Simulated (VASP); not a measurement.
# ZnS (F-43m) in VASP: single point with r2SCAN

Aim: the single point of ZnS with r2SCAN.

All numbers are computed with VASP 6.6.1; they aren't measurements. Logs are shortened: lines on timing, memory, paths and dates and some standing lists are left out, and cuts for length are marked.

**1. The cell of the first run**

The structure is cubic, space group F-43m (No. 216). Conventional cell: a = 5.389 Å, b = 5.389 Å, c = 5.389 Å, α = 90.00°, β = 90.00°, γ = 90.00°. Zn (site symmetry -43m) has 4 S at 2.33 Å within 3.1 Å. S (site symmetry -43m) has 4 Zn at 2.33 Å within 3.1 Å.

**2. Single point, r2SCAN**

The input, POSCAR:

```
ZnS
1.0
    0.0000000000      2.6945511719      2.6945511719
    2.6945511719      0.0000000000      2.6945511719
    2.6945511719      2.6945511719      0.0000000000
Zn S
1 1
Direct
    0.0000000000      0.0000000000      0.0000000000
    0.7500000000      0.7500000000      0.7500000000
```

The input, INCAR.step1:

```
PREC     = Accurate       # precision mode
ENCUT    = 550            # plane-wave cutoff, eV
ISMEAR   = 0              # smearing method
SIGMA    = 0.02           # smearing width, eV
LREAL    = F              # projectors in reciprocal space
LASPH    = T              # aspherical terms in the spheres
NELM     = 120            # most SCF steps
NBANDS   = 16             # bands
GGA      = PE             # functional
ALGO     = Normal         # electronic algorithm
EDIFF    = 1E-5           # SCF threshold, eV
LWAVE    = T              # write WAVECAR
LCHARG   = F              # write CHGCAR
GGA_COMPAT= F
```

The input, INCAR.step2:

```
PREC     = Accurate       # precision mode
ENCUT    = 550            # plane-wave cutoff, eV
EDIFF    = 1E-6           # SCF threshold, eV
ISMEAR   = 0              # smearing method
SIGMA    = 0.02           # smearing width, eV
LREAL    = F              # projectors in reciprocal space
LASPH    = T              # aspherical terms in the spheres
NELM     = 120            # most SCF steps
ALGO     = Normal         # electronic algorithm
ISIF     = 2              # what is computed and relaxed
LWAVE    = F              # write WAVECAR
LCHARG   = F              # write CHGCAR
METAGGA  = R2SCAN         # meta-GGA
LMIXTAU  = T            
NBANDS   = 16             # bands
ISTART   = 1            
GGA_COMPAT= F
```

The input, KPOINTS:

```
Automatic mesh
0
Gamma
  8 8 8
```

Potentials or basis: VASP PAW PBE potentials, release 64 (Zn, S).

Run with:

```bash
> cat potpaw_PBE.64/Zn/POTCAR potpaw_PBE.64/S/POTCAR > POTCAR
> cp INCAR.step1 INCAR
> mpirun -np 1 vasp_std > vasp.out
> cp INCAR.step2 INCAR
> mpirun -np 1 vasp_std > vasp.out
```

OUTCAR:

```text
PREC = Accurate
   ENCUT = 550
   EDIFF = 1E-6
   ISMEAR = 0
   LREAL = F
   LASPH = T
   NELM = 120
   ISIF = 2
   METAGGA = R2SCAN
   ISTART = 1

 ion  position               nearest neighbor table
   1  0.000  0.000  0.000-   2 2.33   2 2.33   2 2.33   2 2.33
   2  0.750  0.750  0.750-   1 2.33   1 2.33   1 2.33   1 2.33

  LATTYP: Found a face centered cubic cell.
 ALAT       =     5.3891023438

  Lattice vectors:

 A1 = (   0.0000000000,   2.6945511719,   2.6945511719)
 A2 = (   2.6945511719,   0.0000000000,   2.6945511719)
 A3 = (   2.6945511719,   2.6945511719,   0.0000000000)

Analysis of symmetry for initial positions (statically):
=====================================================================
 Subroutine PRICEL returns:
 Original cell was already a primitive cell.

 Routine SETGRP: Setting up the symmetry group for a
 face centered cubic supercell.

 Subroutine GETGRP returns: Found 24 space group operations
 (whereof 24 operations were pure point group operations)
 out of a pool of 48 trial point group operations.

The static configuration has the point symmetry T_d .

Analysis of symmetry for dynamics (positions and initial velocities):
=====================================================================
 Subroutine PRICEL returns:
 Original cell was already a primitive cell.

 Routine SETGRP: Setting up the symmetry group for a
 face centered cubic supercell.

 Subroutine GETGRP returns: Found 24 space group operations
 (whereof 24 operations were pure point group operations)
 out of a pool of 48 trial point group operations.

The dynamic configuration has the point symmetry T_d .

 Subroutine INISYM returns: Found 24 space group operations
 (whereof 24 operations are pure point group operations),
 and found     1 'primitive' translations

----------------------------------------------------------------------------------------

                                     Primitive cell

  volume of cell :      39.1281

  direct lattice vectors                    reciprocal lattice vectors
     0.000000000  2.694551172  2.694551172    -0.185559660  0.185559660  0.185559660
     2.694551172  0.000000000  2.694551172     0.185559660 -0.185559660  0.185559660
     2.694551172  2.694551172  0.000000000     0.185559660  0.185559660 -0.185559660

  length of vectors
     3.810670812  3.810670812  3.810670812     0.321398759  0.321398759  0.321398759

  position of ions in fractional coordinates (direct lattice)
     0.000000000  0.000000000  0.000000000
     0.750000000  0.750000000  0.750000000

  ion indices of the primitive-cell ions
   primitive index   ion index
                 1           1
                 2           2

----------------------------------------------------------------------------------------

 KPOINTS: Automatic mesh

Automatic generation of k-mesh.
 Grid dimensions read from file:
 generate k-points for:    8    8    8

 Generating k-lattice:

  Cartesian coordinates                     Fractional coordinates (reciprocal lattice)
    -0.023194958  0.023194958  0.023194958     0.125000000  0.000000000  0.000000000
     0.023194958 -0.023194958  0.023194958     0.000000000  0.125000000  0.000000000
     0.023194958  0.023194958 -0.023194958     0.000000000  0.000000000  0.125000000

  Length of vectors
     0.040174845  0.040174845  0.040174845

  Shift w.r.t. Gamma in fractional coordinates (k-lattice)
     0.000000000  0.000000000  0.000000000

 Subroutine IBZKPT returns following result:
 ===========================================

 Found     29 irreducible k-points:

 Following reciprocal coordinates:
            Coordinates               Weight
  0.000000  0.000000  0.000000      1.000000
  0.125000  0.000000  0.000000      8.000000
  0.250000  0.000000  0.000000      8.000000
  0.375000  0.000000  0.000000      8.000000
  0.500000  0.000000  0.000000      4.000000
  0.125000  0.125000  0.000000      6.000000
[... 16 lines left out ...]
  0.500000  0.250000  0.125000     48.000000
 -0.375000  0.250000  0.125000     24.000000
 [... further k-points ...]
   k-points           NKPTS =     29   k-points in BZ     NKDIM =     29   number of bands    NBANDS=     16
   number of dos      NEDOS =    301   number of ions     NIONS =      2
   total plane-waves  NPLWV =  27000
   dimension x,y,z NGX =    30 NGY =   30 NGZ =   30
   dimension x,y,z NGXF=    60 NGYF=   60 NGZF=   60
   ions per type =               1   1
   NGX,Y,Z   is equivalent  to a cutoff of  13.09, 13.09, 13.09 a.u.
   NGXF,Y,Z  is equivalent  to a cutoff of  26.18, 26.18, 26.18 a.u.
 SYSTEM =  unknown system
   PREC   = accura    normal or accurate (medium, high low for compatibility)
   ISTART =      1    job   : 0-new  1-cont  2-samecut
   ICHARG =      0    charge: 1-file 2-atom 10-const
   ISPIN  =      1    spin polarized calculation?
   LNONCOLLINEAR =      F non collinear calculations
   LSORBIT =      F    spin-orbit coupling
   LASPH  =      T    aspherical Exc in radial PAW
   ENCUT  =  550.0 eV  40.42 Ry    6.36 a.u.   7.29  7.29  7.29*2*pi/ulx,y,z
   NELM   =    120;   NELMIN=  2; NELMDL=  0     # of ELM steps
   EDIFF  = 0.1E-05   stopping-criterion for ELM
   LREAL  =      F    real-space projection
   EDIFFG = 0.1E-04   stopping-criterion for IOM
   NSW    =      0    number of steps for IOM
   IBRION =     -1    ionic relax: 0-MD 1-quasi-New 2-CG
   NFREE  =      0    steps in history (QN), initial steepest desc. (CG)
   ISIF   =      2    stress and relaxation
   ISYM   =      2    0-nonsym 1-usesym 2-fastsym
   POTIM  = 0.5000    time-step for ionic-motion
   TEBEG  =    0.0;   TEEND  =   0.0 temperature during run
   PSTRESS=    0.0 pullay stress
   NELECT =      18.0000    total number of electrons
   NUPDOWN=      -1.0000    fix difference up-down
   EMIN   =  10.00;   EMAX   =-10.00  energy-range for DOS
   EFERMI =   0.00;   METHOD = LEGACY
   ISMEAR =     0;   SIGMA  =   0.02  broadening in eV -4-tet -1-fermi 0-gaus
   EFERMI_NEDOS =   21; number of points for ismear=-14 and -15
   IALGO  =     38    algorithm
   IMIX   =      4    mixing-type and parameters
     AMIX     =   0.40;   BMIX     =  1.00
     AMIX_MAG =   1.60;   BMIX_MAG =  1.00
  volume/ion in A,a.u.               =      19.56       132.02
  Fermi-wavevector in a.u.,A,eV,Ry     =   1.263773  2.388186 21.730183  1.597123
  Thomas-Fermi vector in A             =   2.397113
   LORBIT       =      0    0 simple, 1 ext, 2 COOP (PROOUT), +10 PAW based schemes
   METAGGA = R2SCAN    functional components
   LHFCALC =     F    Hartree Fock is set to
   AEXX    =    0.0000 exact exchange contribution
   IVDW    =     0    specifies the selected vdW correction
   LEPSILON=     F    determine dielectric tensor
   LRPA    =     F    only Hartree local field effects (RPA)
 non-spin polarized calculation
 Gauss-broadening in eV      SIGMA  =   0.02
  energy-cutoff  :      550.00
  volume of cell :       39.13
 maximum number of plane-waves:      1162
 NGX is ok and might be reduce to    30

 number of electron      18.0000017 magnetization

 Free energy of the ion-electron system (eV)
  ---------------------------------------------------
  ext. energy  EPLUGINS =         0.00000000
  ---------------------------------------------------
  free energy    TOTEN  =       -18.86637777 eV

  energy without entropy =      -18.86637777  energy(sigma->0) =      -18.86637777

 E-fermi :   2.0771     XC(G=0): -10.3261

 val. band max:        1.9089216041   @ k =   0.0000   0.0000   0.0000
 cond. band min:       4.6223441936   @ k =   0.0000   0.0000   0.0000
 fundamental gap:      2.7134225895
 Fermi energy:         2.0770792170

 k-point     1 :       0.0000    0.0000    0.0000
  band No.  band energies     occupation
      1     -11.8262      2.00000
      2      -4.6235      2.00000
      3      -4.6235      2.00000
      4      -4.6235      2.00000
      5      -4.0673      2.00000
      6      -4.0673      2.00000
[... 8 lines left out ...]
     15      14.2224      0.00000
     16      14.4989      0.00000

 k-point     2 :       0.1250    0.0000    0.0000
  band No.  band energies     occupation
      1     -11.7050      2.00000
      2      -4.6205      2.00000
      3      -4.6010      2.00000
      4      -4.6010      2.00000
      5      -4.0689      2.00000
      6      -4.0689      2.00000
[... 8 lines left out ...]
     15      13.6086      0.00000
     16      15.2987      0.00000

 k-point     3 :       0.2500    0.0000    0.0000
  band No.  band energies     occupation
      1     -11.3888      2.00000
      2      -4.5670      2.00000
      3      -4.5509      2.00000
      4      -4.5509      2.00000
      5      -4.0657      2.00000
      6      -4.0657      2.00000
[... 8 lines left out ...]
     15      13.4186      0.00000
     16      14.7274      0.00000

 k-point     4 :       0.3750    0.0000    0.0000
  band No.  band energies     occupation
      1     -11.0301      2.00000
      2      -4.5100      2.00000
      3      -4.5100      2.00000
      4      -4.3354      2.00000
      5      -4.0490      2.00000
      6      -4.0490      2.00000
[... 8 lines left out ...]
     15      14.6107      0.00000
     16      14.6107      0.00000
[... 324 lines left out ...]
 k-point    22 :       0.3750    0.2500    0.1250
  band No.  band energies     occupation
      1     -11.1409      2.00000
      2      -4.5907      2.00000
      3      -4.4796      2.00000
      4      -4.4520      2.00000
      5      -4.0910      2.00000
      6      -4.0281      2.00000
[... 8 lines left out ...]
     15      15.3653      0.00000
     16      17.7536      0.00000

 k-point    23 :       0.5000    0.2500    0.1250
  band No.  band energies     occupation
      1     -10.8410      2.00000
      2      -4.4991      2.00000
      3      -4.4441      2.00000
      4      -4.2872      2.00000
      5      -4.0495      2.00000
      6      -3.9979      2.00000
[... 8 lines left out ...]
     15      16.4679      0.00000
     16      16.9847      0.00000

 k-point    24 :      -0.3750    0.2500    0.1250
  band No.  band energies     occupation
      1     -10.7069      2.00000
      2      -4.4812      2.00000
      3      -4.4217      2.00000
      4      -4.1279      2.00000
      5      -4.0559      2.00000
      6      -3.7976      2.00000
[... 8 lines left out ...]
     15      16.0907      0.00000
     16      16.9598      0.00000

 [... further k-points ...]

------------------------ aborting loop because EDIFF is reached ----------------------------------------

  FORCE on cell =-STRESS in cart. coord.  units (eV):
  Direction    XX          YY          ZZ          XY          YZ          ZX
  --------------------------------------------------------------------------------------
  -------------------------------------------------------------------------------------
  Total       -0.0027326     -0.0027326     -0.0027326      0.0000000      0.0000000     -0.0000000
  in kB       -0.1118901     -0.1118901     -0.1118901      0.0000000      0.0000000     -0.0000000
  external PRESSURE =      -0.1118901 kB  Pullay stress =       0.0000000 kB

 VOLUME and BASIS-vectors are now :
 -----------------------------------------------------------------------------
  energy-cutoff  :      550.00
  volume of cell :       39.13
      direct lattice vectors                 reciprocal lattice vectors
     0.000000000  2.694551172  2.694551172    -0.185559660  0.185559660  0.185559660
     2.694551172  0.000000000  2.694551172     0.185559660 -0.185559660  0.185559660
     2.694551172  2.694551172  0.000000000     0.185559660  0.185559660 -0.185559660

 POSITION                                       TOTAL-FORCE (eV/Angst)
 -----------------------------------------------------------------------------------
      0.00000      0.00000      0.00000         0.000000      0.000000      0.000000
      4.04183      4.04183      4.04183        -0.000000     -0.000000     -0.000000
 -----------------------------------------------------------------------------------
    total drift:                                0.000001      0.000001      0.000001

  FREE ENERGIE OF THE ION-ELECTRON SYSTEM (eV)
  ---------------------------------------------------
  free  energy   TOTEN  =       -18.8663777693 eV

  energy  without entropy=      -18.8663777693  energy(sigma->0) =      -18.86637777
```

It used 98 s of CPU time on 1 thread of Intel Xeon 8481C, on a shared host.

Results:

```yaml
Free_energy: -18.8664 eV
Pressure: 0.0 GPa
Band_gap_on_the_k_mesh: 2.71 eV
```

Caveat: the PAW data sets were made with another functional, which shifts forces and pressure a little.
